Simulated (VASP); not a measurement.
# Ca2HO2 in VASP: a series of runs

The runs below take Ca2HO2 through relaxation of the atoms, with PBE.

Program: VASP 6.6.1. These are calculated values, not measurements. Logs are shortened: lines on timing, memory, paths and dates and some standing lists are left out, and cuts for length are marked.

### 1 The cell of the first run

The cell holds a slab with vacuum, 5 atoms: a = 3.416 Å, b = 3.416 Å, c = 19.792 Å, α = 90.00°, β = 90.00°, γ = 120.00°.

### 2 Relaxation of the atoms, PBE, collinear spin

INCAR

```
PREC = Accurate
ENCUT = 520
EDIFF = 1E-6
ISMEAR = 0
SIGMA = 0.05
LREAL = F
LASPH = T
NELM = 150
ALGO = Normal
ISIF = 2
LWAVE = F
LCHARG = F
ISPIN = 2
MAGMOM = 0 0 0 0 1
LORBIT = 11
LDIPOL = T
IDIPOL = 3
DIPOL = 0.5 0.5 0.343
GGA = PE
IBRION = 2
NSW = 36
EDIFFG = -0.025
KPAR = 4
```

KPOINTS

```
Automatic mesh
0
Gamma
  9 9 1
```

POSCAR

```
Ca2HO2
1.0
    3.4159757625      0.0000000000      0.0000000000
   -1.7079878813      2.9583217891      0.0000000000
    0.0000000000      0.0000000000     19.7917418578
O Ca H
2 2 1
Selective dynamics
Direct
    0.3333333333      0.6666666667      0.2021044953  F F F
    0.0000000000      0.0000000000      0.3683882791  F F F
    0.6666666667      0.3333333333      0.2725665231  F F F
    0.3333333333      0.6666666667      0.4189495759  F F F
    0.6666666667      1.3333333333      0.4516968123  F F T
```

Potentials or basis: VASP PAW PBE potentials, release 64 (O, Ca_sv, H).

Launch:

```bash
> cat potpaw_PBE.64/O/POTCAR potpaw_PBE.64/Ca_sv/POTCAR potpaw_PBE.64/H/POTCAR > POTCAR
> mpirun -np 4 vasp_std > vasp.out
```

OUTCAR:

```text
PREC = Accurate
   ENCUT = 520
   EDIFF = 1E-6
   ISMEAR = 0
   LREAL = F
   LASPH = T
   NELM = 150
   ISIF = 2
   ISPIN = 2
   LORBIT = 11
   GGA = PE
   IBRION = 2
   NSW = 36
   EDIFFG = -0.025

 ion  position               nearest neighbor table
   1  0.333  0.667  0.202-   3 2.42   3 2.42   3 2.42
   2  0.000  0.000  0.368-   4 2.21   4 2.21   4 2.21
   3  0.667  0.333  0.273-   1 2.42   1 2.42   1 2.42
   4  0.333  0.667  0.419-   2 2.21   2 2.21   2 2.21
   5  0.667  0.333  0.452-

  LATTYP: Found a hexagonal cell.
 ALAT       =     3.4159757625
 C/A-ratio  =     5.7938765477

  Lattice vectors:

 A1 = (   3.4159757625,   0.0000000000,   0.0000000000)
 A2 = (  -1.7079878813,   2.9583217891,   0.0000000000)
 A3 = (   0.0000000000,   0.0000000000,  19.7917418578)

Analysis of symmetry for initial positions (statically):
=====================================================================
 Subroutine PRICEL returns:
 Original cell was already a primitive cell.

 Routine SETGRP: Setting up the symmetry group for a
 hexagonal supercell.

 Subroutine GETGRP returns: Found  6 space group operations
 (whereof  6 operations were pure point group operations)
 out of a pool of 24 trial point group operations.

The static configuration has the point symmetry C_3v.

Analysis of symmetry for dynamics (positions and initial velocities):
=====================================================================
 Subroutine PRICEL returns:
 Original cell was already a primitive cell.

 Routine SETGRP: Setting up the symmetry group for a
 hexagonal supercell.

 Subroutine GETGRP returns: Found  6 space group operations
 (whereof  6 operations were pure point group operations)
 out of a pool of 24 trial point group operations.

The dynamic configuration has the point symmetry C_3v.

Analysis of constrained symmetry for selective dynamics:
=====================================================================
 Subroutine PRICEL returns:
 Original cell was already a primitive cell.

 Routine SETGRP: Setting up the symmetry group for a
 hexagonal supercell.

 Subroutine GETGRP returns: Found  6 space group operations
 (whereof  6 operations were pure point group operations)
 out of a pool of 24 trial point group operations.

The constrained configuration has the point symmetry C_3v.

Analysis of structural, dynamic, and magnetic symmetry:
=====================================================================
 Subroutine PRICEL returns:
 Original cell was already a primitive cell.

 Routine SETGRP: Setting up the symmetry group for a
 hexagonal supercell.

 Subroutine GETGRP returns: Found  6 space group operations
 (whereof  6 operations were pure point group operations)
 out of a pool of 24 trial point group operations.

The overall configuration has the point symmetry C_3v.

 Subroutine INISYM returns: Found  6 space group operations
 (whereof  6 operations are pure point group operations),
 and found     1 'primitive' translations

----------------------------------------------------------------------------------------

                                     Primitive cell

  volume of cell :     200.0065

  direct lattice vectors                    reciprocal lattice vectors
     3.415975763  0.000000000  0.000000000     0.292742124  0.169014744  0.000000000
    -1.707987881  2.958321789  0.000000000     0.000000000  0.338029488  0.000000000
     0.000000000  0.000000000 19.791741858     0.000000000  0.000000000  0.050526124

  length of vectors
     3.415975763  3.415975763 19.791741858     0.338029488  0.338029488  0.050526124

  position of ions in fractional coordinates (direct lattice)
     0.333333333  0.666666667  0.202104495
     0.000000000  0.000000000  0.368388279
     0.666666667  0.333333333  0.272566523
     0.333333333  0.666666667  0.418949576
     0.666666667  0.333333333  0.451696812

[... 52 lines left out ...]
   dimension x,y,z NGXF=    56 NGYF=   56 NGZF=  300
   ions per type =               2   2   1
   NGX,Y,Z   is equivalent  to a cutoff of  13.63, 13.63, 12.60 a.u.
   NGXF,Y,Z  is equivalent  to a cutoff of  27.25, 27.25, 25.20 a.u.
 SYSTEM =  unknown system
   PREC   = accura    normal or accurate (medium, high low for compatibility)
   ISTART =      0    job   : 0-new  1-cont  2-samecut
   ICHARG =      2    charge: 1-file 2-atom 10-const
   ISPIN  =      2    spin polarized calculation?
   LNONCOLLINEAR =      F non collinear calculations
   LSORBIT =      F    spin-orbit coupling
   LASPH  =      T    aspherical Exc in radial PAW
   ENCUT  =  520.0 eV  38.22 Ry    6.18 a.u.   6.35  6.35 36.80*2*pi/ulx,y,z
   NELM   =    150;   NELMIN=  2; NELMDL= -5     # of ELM steps
   EDIFF  = 0.1E-05   stopping-criterion for ELM
   LREAL  =      F    real-space projection
   EDIFFG = -.3E-01   stopping-criterion for IOM
   NSW    =     36    number of steps for IOM
   IBRION =      2    ionic relax: 0-MD 1-quasi-New 2-CG
   NFREE  =      1    steps in history (QN), initial steepest desc. (CG)
   ISIF   =      2    stress and relaxation
   ISYM   =      2    0-nonsym 1-usesym 2-fastsym
   POTIM  = 0.5000    time-step for ionic-motion
   TEBEG  =    0.0;   TEEND  =   0.0 temperature during run
   PSTRESS=    0.0 pullay stress
   NELECT =      33.0000    total number of electrons
   NUPDOWN=      -1.0000    fix difference up-down
   EMIN   =  10.00;   EMAX   =-10.00  energy-range for DOS
   EFERMI =   0.00;   METHOD = LEGACY
   ISMEAR =     0;   SIGMA  =   0.05  broadening in eV -4-tet -1-fermi 0-gaus
   EFERMI_NEDOS =   21; number of points for ismear=-14 and -15
   IALGO  =     38    algorithm
   IMIX   =      4    mixing-type and parameters
     AMIX     =   0.40;   BMIX     =  1.00
     AMIX_MAG =   1.60;   BMIX_MAG =  1.00
  volume/ion in A,a.u.               =      40.00       269.94
  Fermi-wavevector in a.u.,A,eV,Ry     =   0.897907  1.696798 10.969523  0.806237
  Thomas-Fermi vector in A             =   2.020550
   LORBIT       =     11    0 simple, 1 ext, 2 COOP (PROOUT), +10 PAW based schemes
   GGA     = PE    functional components
   LHFCALC =     F    Hartree Fock is set to
   AEXX    =    0.0000 exact exchange contribution
   IVDW    =     0    specifies the selected vdW correction
   LEPSILON=     F    determine dielectric tensor
   LRPA    =     F    only Hartree local field effects (RPA)
 conjugate gradient relaxation of ions
 spin polarized calculation
 Gauss-broadening in eV      SIGMA  =   0.05
  energy-cutoff  :      520.00
  volume of cell :      200.01
 maximum number of plane-waves:      5419
 NGX is ok and might be reduce to    28

 dipolmoment           0.000000      0.000000      0.030140 electrons x Angstroem

--------------------------------------- Ionic step        1  -------------------------------------------

 number of electron      33.0000000 magnetization       0.2422471

 Free energy of the ion-electron system (eV)
  ---------------------------------------------------
  ext. energy  EPLUGINS =         0.00000000
  ---------------------------------------------------
  free energy    TOTEN  =       -23.60342252 eV

  energy without entropy =      -23.58953122  energy(sigma->0) =      -23.59647687

------------------------ aborting loop because EDIFF is reached ----------------------------------------

  FORCE on cell =-STRESS in cart. coord.  units (eV):
  Direction    XX          YY          ZZ          XY          YZ          ZX
  --------------------------------------------------------------------------------------
  -------------------------------------------------------------------------------------
  Total        4.0316507      4.0316507     -2.7276364     -0.0000000      0.0000000     -0.0000000
  in kB       32.2960395     32.2960395    -21.8500706     -0.0000000      0.0000000     -0.0000000
  external PRESSURE =      14.2473361 kB  Pullay stress =       0.0000000 kB
[... 223 lines left out ...]
--------------------------------------- Ionic step        7  -------------------------------------------

 number of electron      33.0000000 magnetization       0.2984926

 dipolmoment           0.000000      0.000000     -0.154591 electrons x Angstroem

 Free energy of the ion-electron system (eV)
  ---------------------------------------------------
  ext. energy  EPLUGINS =         0.00000000
  ---------------------------------------------------
  free energy    TOTEN  =       -23.89700616 eV

  energy without entropy =      -23.87724969  energy(sigma->0) =      -23.88712792

 E-fermi :  -4.8044     XC(G=0):  -4.0068

 val. band max:       -4.8082172523   @ k =   0.3333   0.0000   0.0000
 cond. band min:      -4.8010613737   @ k =   0.3333   0.1111   0.0000
 fundamental gap:      0.0071558786
 Fermi energy:        -4.8043871714

 spin component 1

 k-point     1 :       0.0000    0.0000    0.0000
  band No.  band energies     occupation
      1     -43.4844      1.00000
      2     -42.5527      1.00000
      3     -24.6336      1.00000
      4     -24.3469      1.00000
      5     -24.3469      1.00000
      6     -23.9408      1.00000
[... 277 lines left out ...]
     20       1.0816      0.00000
     21       1.3833      0.00000
 Fermi energy:        -4.8043871714

 spin component 2

 k-point     1 :       0.0000    0.0000    0.0000
  band No.  band energies     occupation
      1     -43.4859      1.00000
      2     -42.5403      1.00000
      3     -24.6321      1.00000
      4     -24.3489      1.00000
      5     -24.3489      1.00000
      6     -23.9287      1.00000
[... 277 lines left out ...]
     20       1.1113      0.00000
     21       1.4306      0.00000

------------------------ aborting loop because EDIFF is reached ----------------------------------------

 vacuum level on the upper side and lower side of the slab       (xc-potential included)        -1.541         1.169

  FORCE on cell =-STRESS in cart. coord.  units (eV):
  Direction    XX          YY          ZZ          XY          YZ          ZX
  --------------------------------------------------------------------------------------
  -------------------------------------------------------------------------------------
  Total        2.1274019      2.1274019     -3.6220898     -0.0000000      0.0000000      0.0000000
  in kB       17.0418178     17.0418178    -29.0152014     -0.0000000      0.0000000      0.0000000
  external PRESSURE =       1.6894781 kB  Pullay stress =       0.0000000 kB
[... 20 lines left out ...]
  FREE ENERGIE OF THE ION-ELECTRON SYSTEM (eV)
  ---------------------------------------------------
  free  energy   TOTEN  =       -23.8970061556 eV

  energy  without entropy=      -23.8772496928  energy(sigma->0) =      -23.88712792

 reached required accuracy - stopping structural energy minimisation

 vacuum level on the upper side and lower side of the slab         1.679         4.456

 total charge

# of ion       s       p       d       tot
------------------------------------------
    1        1.591   3.198   0.000   4.789
    2        1.559   3.441   0.000   4.999
    3        2.038   5.854   0.252   8.144
    4        2.051   5.885   0.333   8.270
    5        0.505   0.001   0.000   0.506
--------------------------------------------------
tot          7.743  18.379   0.586  26.708

 magnetization (x)

# of ion       s       p       d       tot
------------------------------------------
    1        0.001   0.026   0.000   0.027
    2        0.000   0.026   0.000   0.027
    3       -0.000   0.001  -0.003  -0.002
    4       -0.001   0.007   0.007   0.013
    5        0.087   0.000   0.000   0.087
--------------------------------------------------
tot          0.087   0.059   0.005   0.151
```

Wall time 16 min (4 MPI ranks of Intel Xeon 6975P-C (Granite Rapids), shared host); peak memory 0.51 GiB.

What came out:

- Free energy: -23.8970 eV
- Energy gained by relaxing: 58.7 meV/atom
- Ionic steps: 7
- Net moment: 0.30 μB per cell
- Site moments: O +0.03; Ca -0.00, +0.01; H +0.09 μB
- Valence electrons inside the program's atomic spheres: O 4.79, 5.00; Ca 8.14, 8.27; H 0.51

The path:
```tsv
step	energy change (eV)	largest force on free atoms (eV/Å)	pressure (GPa)
1	0.0000	1.1005	1.42
2	-0.0556	0.9917	1.32
3	-0.1860	0.6446	0.99
4	-0.2817	0.0725	0.20
5	-0.2706	0.0605	0.43
6	-0.2890	0.1042	0.00
7	-0.2936	0.0217	0.17
```

Final structure:
```yaml
crystal:
  lattice:
    - [3.41598, 0.00000, 0.00000]
    - [-1.70799, 2.95832, 0.00000]
    - [0.00000, 0.00000, 19.79174]
  atoms:
    - { symbol: O, position: [0.33333, 0.66667, 0.20210] }
    - { symbol: O, position: [0.00000, 0.00000, 0.36839] }
    - { symbol: Ca, position: [0.66667, 0.33333, 0.27257] }
    - { symbol: Ca, position: [0.33333, 0.66667, 0.41895] }
    - { symbol: H, position: [0.66667, 0.33333, 0.48206] }
```

Caveat: a moment this small can come from the mesh or the smearing.

### 3 Relaxation of the atoms, PBE, collinear spin

INCAR

```
ALGO     = Normal         # electronic algorithm
DIPOL    = 0.5 0.5 0.343
EDIFF    = 1E-6           # SCF threshold, eV
EDIFFG   = -0.025         # ionic threshold
ENCUT    = 520            # plane-wave cutoff, eV
GGA      = PE             # functional
IBRION   = 2              # ionic algorithm
IDIPOL   = 3            
ISIF     = 2              # what is computed and relaxed
ISMEAR   = 0              # smearing method
ISPIN    = 2              # spin polarisation
KPAR     = 4            
LASPH    = True           # aspherical terms in the spheres
LCHARG   = False          # write CHGCAR
LDIPOL   = True         
LORBIT   = 11             # projections on sites
LREAL    = False          # projectors in reciprocal space
LWAVE    = False          # write WAVECAR
MAGMOM   = 0 0 0 0 1      # initial moments
NELM     = 150            # most SCF steps
NSW      = 36             # ionic steps
PREC     = Accurate       # precision mode
SIGMA    = 0.05           # smearing width, eV
```

KPOINTS

```
k-points
0
Gamma
  9 9 1
```

POSCAR: that of step 2 with these lines changed.

```diff
@@ -13,2 +13,2 @@
     0.3333333333      0.6666666667      0.4189495759  F F F
-    0.6666666667      1.3333333333      0.4516968123  F F T
+    1.0000000000      1.0000000000      0.4516968123  F F T
```

Potentials or basis: VASP PAW PBE potentials, release 64 (O, Ca_sv, H).

Launch:

```bash
> cat potpaw_PBE.64/O/POTCAR potpaw_PBE.64/Ca_sv/POTCAR potpaw_PBE.64/H/POTCAR > POTCAR
> mpirun -np 4 vasp_std > vasp.out
```

Wall time 4.9 min (4 MPI ranks of Intel Xeon 6975P-C (Granite Rapids), shared host); peak memory 0.5 GiB.

The run converged. Its results:

```
Free energy                                           : -23.6156 eV
Energy gained by relaxing                             : 179.2 meV/atom
Ionic steps                                           : 6
Net moment                                            : 0.34 μB per cell
Site moments                                          : O +0.01, +0.04; Ca -0.00, +0.01; H +0.11 μB
Valence electrons inside the program's atomic spheres : O 4.79, 5.00; Ca 8.15, 8.26; H 0.48
```

The path:
```csv
step,energy change (eV),largest force on free atoms (eV/Å),pressure (GPa)
1,0.0000,2.3484,1.64
2,-0.2490,2.0321,1.33
3,-0.7476,0.9099,0.46
4,-0.7927,0.5770,-0.70
5,-0.8909,0.1411,-0.34
6,-0.8958,0.0109,-0.23
```

Final structure:
```cif
data_structure
_symmetry_space_group_name_H-M 'P 1'
_symmetry_Int_Tables_number 1
_cell_length_a 3.4160
_cell_length_b 3.4160
_cell_length_c 19.7917
_cell_angle_alpha 90.000
_cell_angle_beta 90.000
_cell_angle_gamma 120.000
_cell_volume 200.01
loop_
_atom_site_label
_atom_site_type_symbol
_atom_site_fract_x
_atom_site_fract_y
_atom_site_fract_z
_atom_site_occupancy
O1 O 0.33333 0.66667 0.20210 1
O2 O 0.00000 0.00000 0.36839 1
Ca1 Ca 0.66667 0.33333 0.27257 1
Ca2 Ca 0.33333 0.66667 0.41895 1
H1 H 0.00000 0.00000 0.49188 1
```

Levels at points of the mesh, in eV from the Fermi level:
Spin up:
| k point | band 13 | band 14 | band 15 | band 16 | band 17 | band 18 | band 19 | band 20 | band 21 |
| --- | --- | --- | --- | --- | --- | --- | --- | --- | --- |
| (0.00, 0.00, 0.00) | -2.24 | -1.80 | -0.52 | 0.09 | 0.09 | 3.84 | 4.83 | 5.62 | 5.62 |
Spin down:
```tsv
k point	band 14	band 15	band 16	band 17	band 18	band 19
(0.00, 0.00, 0.00)	-1.34	-0.41	0.07	0.07	3.89	4.86
```

Caveat: a moment this small can come from the mesh or the smearing.
